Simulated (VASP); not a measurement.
A run of VASP 6.6.1 is set up as follows.

The input INCAR:

```
PREC = Accurate
ENCUT = 500
EDIFF = 1E-6
ISMEAR = 0
SIGMA = 0.1
LREAL = F
LASPH = T
NELM = 120
ALGO = Normal
ISIF = 2
LWAVE = F
LCHARG = F
GGA = PE
NBANDS = 11
ISYM = 0
GGA_COMPAT = F
```

File KPOINTS:

```
regular mesh
0
Gamma
  12 12 17
```

File POSCAR:

```
Pd
1.0
    2.7876806225      0.0000000000      0.0000000000
    0.0000000000      2.7876806225      0.0000000000
    1.3938403112      1.3938403112      1.9711878719
Pd
1
Direct
    0.0000000000      0.0000000000      0.0000000000
```

Potentials or basis: VASP PAW PBE potentials, release 64 (Pd).

Run with:

```console
$ cat potpaw_PBE.64/Pd/POTCAR > POTCAR
$ mpirun -np 1 vasp_std > vasp.out
```

Problem. Predict the band gap on the k mesh.

Solution. Zero (bands 5 and 6 overlap by 1.49 eV).

Problem. What does it give for the pressure?

Solution. -0.2 GPa.

The PBE single point behind this took 2.1 min of wall time on one MPI rank of Intel Xeon 8481C. The host was shared, so the time is rough.
